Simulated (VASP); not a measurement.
Here is a VASP 6.6.1 calculation.

Contents of INCAR:

```
SYSTEM = Si3H2C2
ALGO = Normal
DIPOL = 0.5 0.5 0.342
EDIFF = 1E-6
ENCUT = 520
GGA = CA
IDIPOL = 3
ISIF = 2
ISMEAR = 0
LASPH = .True.
LCHARG = .False.
LDIPOL = .True.
LREAL = Auto
LWAVE = .False.
NBANDS = 64
NELM = 80
PREC = Accurate
SIGMA = 0.05
```

KPOINTS

```
k-points
0
Gamma
  4 4 1
  0 0 0
```

POSCAR

```
Si3H2C2
1.0
    6.1223116280      0.0000000000      0.0000000000
    0.0000000000      6.1223116280      0.0000000000
    0.0000000000      0.0000000000     18.0336064671
Si C H
12 8 8
Direct
    0.2500000000      0.2500000000      0.2691906584
    0.2500000000      0.7500000000      0.2691906584
    0.7500000000      0.2500000000      0.2691906584
    0.7500000000      0.7500000000      0.2691906584
    0.4948134109      0.4999968889      0.3974884267
    0.4948134109      0.0000031111      0.3974884267
    0.0051871751      0.4999969236      0.3974884766
    0.0051871751      0.0000030764      0.3974884766
    0.7500002325      0.7500000000      0.5131027718
    0.7500002981      0.2500000000      0.5131107692
    0.2499998201      0.7500000000      0.5453273249
    0.2499995243      0.2500000000      0.5453273249
    0.7500000000      0.5000000000      0.3292053881
    0.7500000000      0.0000000000      0.3292053881
    0.2500000000      0.5000000000      0.3292053881
    0.2500000000      0.0000000000      0.3292053881
    0.0087430235      0.7500000000      0.4571862793
    0.0087314596      0.2500000000      0.4571841902
    0.4912576355      0.7500000000      0.4571864142
    0.4912691599      0.2500000000      0.4571843757
    0.1018236707      0.2500000000      0.2043633518
    0.3981348503      0.2500000000      0.2043580857
    0.3981348503      0.7500000000      0.2043580857
    0.1018236707      0.7500000000      0.2043633518
    0.6018651497      0.2500000000      0.2043580857
    0.8981763293      0.2500000000      0.2043633518
    0.8981763293      0.7500000000      0.2043633518
    0.6018651497      0.7500000000      0.2043580857
```

Potentials or basis: VASP PAW LDA potentials, release 64 (Si, C, H).

Run with:

```sh
$ cat potpaw_LDA.64/Si/POTCAR potpaw_LDA.64/C/POTCAR potpaw_LDA.64/H/POTCAR > POTCAR
$ mpirun -np 1 vasp_std > vasp.out
```

(1) What does it give for the largest force?

(2) Predict the band gap on the k mesh.

Answers

(1) 2.939 eV/Å.

(2) zero (bands 44 and 45 overlap by 1.84 eV).

Cost: the LDA single point behind this (28 atoms in its input) took 26 min of wall time on one MPI rank of Intel Xeon 6975P-C (Granite Rapids). The host was shared with other jobs.
